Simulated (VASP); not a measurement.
## MgZrH4: single point with PBE

Crystal: MgZrH4.

```
CELL_PARAMETERS angstrom
2.95636 0.00000 0.00000
0.00000 2.95636 0.00000
0.00000 0.00000 6.03675
ATOMIC_POSITIONS crystal
Mg 0.50000 0.50000 0.50000
Zr 0.00000 0.00000 0.00000
H 0.00000 0.00000 0.65957
H 0.50000 0.50000 0.14983
H 0.50000 0.50000 0.85017
H 0.00000 0.00000 0.34043
```

The cell was generated, and may not be a known phase.

* Program: VASP 6.6.1
* Task: single point
* Functional: PBE
* Potentials or basis: VASP PAW PBE potentials, release 64 (Mg, Zr_sv, H)
* Cutoff: 600 eV
* k mesh: 4 × 4 × 2
* Occupations: gaussian, width 0.15 eV
* Spin: no spin polarisation
* Dipole correction: no
* Further INCAR settings: ALGO = Normal; EDIFF = 1e-06; NBANDS = 18

| Property | Result |
| --- | --- |
| Pressure | -0.1 GPa |
| Largest force | 0.013 eV/Å |
| Band gap on the k mesh | zero (bands 9 and 10 overlap by 1.98 eV) |

Forces on the atoms (eV/Å):
```
Mg   0.000  0.000  0.000
Zr   0.000  0.000  0.000
H    0.000  0.000  0.013
H    0.000  0.000 -0.005
H    0.000  0.000  0.005
H    0.000  0.000 -0.013
```

Levels at points of the mesh, in eV from the Fermi level:
```csv
k point,band 7,band 8,band 9,band 10,band 11,band 12
"(0.00, 0.00, 0.00)",-6.49,-2.26,0.15,0.58,2.47,2.47
"(0.50, 0.00, 0.00)",-5.67,-2.95,-2.20,-0.57,1.18,2.41
"(0.50, 0.50, 0.00)",-2.46,-1.30,-1.30,-1.12,0.51,0.51
"(0.00, 0.00, 0.50)",-4.87,-2.47,-2.25,2.42,2.42,4.36
"(0.50, 0.00, 0.50)",-6.12,-4.63,-2.09,0.36,1.18,3.16
"(0.50, 0.50, 0.50)",-3.00,-2.74,-1.75,-1.75,2.64,2.64
```

Run time: 14 s on 1 thread of Intel(R) Xeon(R) Processor (Emerald Rapids) (shared host), peak memory 0.18 GiB.

Caveat: the k points lie up to 0.53 Å⁻¹ apart, too coarse for converged energies and pressures of a metal.
